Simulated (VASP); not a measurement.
**Re: relaxation of cell and atoms with PBE**

Crystal: Re.

```
Re
1.0
     2.76639    0.00000    0.00000
    -1.38319    2.39576    0.00000
     0.00000    0.00000    8.93885
Re
4
Direct
  0.00000 0.00000 0.00000
  0.33333 0.66667 0.25000
  0.00000 0.00000 0.50000
  0.66667 0.33333 0.75000
```

```yaml
Program: VASP 6.6.1
Task: relaxation of cell and atoms
Functional: PBE
Potentials_or_basis: VASP PAW PBE potentials, release 64 (Re)
Cutoff: 600 eV
k_mesh: 10 × 10 × 3
Occupations: methfessel-paxton, width 0.1 eV
Spin: no spin polarisation
Dipole_correction: no
Further_INCAR_settings: ALGO = Normal; EDIFF = 1e-07; IBRION = 2; EDIFFG = -0.01; NSW = 100; ISIF = 3
```

```
Relaxed volume                        : 14.92 Å³/atom
Relaxed cell                          : a = 2.775 Å, b = 2.775 Å, c = 8.949 Å, α = 90.00°, β = 90.00°, γ = 120.00°
Space group after relaxing (to 0.1 Å) : P6_3/mmc (No. 194)
Energy gained by relaxing             : 0.9 meV/atom
Ionic steps                           : 6
Pressure after relaxing               : 0.0 GPa
Band gap on the k mesh                : zero (bands 14 and 15 overlap by 2.43 eV)
```

Step by step:
| step | energy change (eV) | largest force (eV/Å) | pressure (GPa) | volume (Å³) |
| --- | --- | --- | --- | --- |
| 1 | 0.0000 | 0.0000 | 2.73 | 59.24 |
| 2 | 0.0540 | 0.0000 | -10.16 | 61.44 |
| 3 | -0.0036 | 0.0000 | -0.05 | 59.68 |
| 4 | -0.0037 | 0.0000 | 0.00 | 59.67 |
| 5 | -0.0037 | 0.0000 | 0.04 | 59.67 |
| 6 | -0.0037 | 0.0000 | 0.04 | 59.67 |

Final structure:
```
CELL_PARAMETERS angstrom
2.77461 0.00000 0.00000
-1.38730 2.40288 0.00000
0.00000 0.00000 8.94950
ATOMIC_POSITIONS crystal
Re 0.00000 0.00000 0.00000
Re 0.33333 0.66667 0.25000
Re 0.00000 0.00000 0.50000
Re 0.66667 0.33333 0.75000
```

Levels at points of the mesh, in eV from the Fermi level:
```tsv
k point	band 10	band 11	band 12	band 13	band 14	band 15	band 16	band 17	band 18
(0.00, 0.00, 0.00)	-1.93	-1.64	-1.22	-1.22	-1.15	-1.15	0.45	0.57	0.57
(0.50, 0.00, 0.00)	-2.06	-0.84	0.25	0.26	1.08	2.01	3.78	3.79	3.94
```

It took 4.8 min on 1 thread of AMD EPYC (Zen 3) (shared host), peak memory 0.19 GiB.

Caveat: the highest band is partly filled, so the run has too few bands; spin-orbit coupling is left out, which moves the levels of the heavy elements.
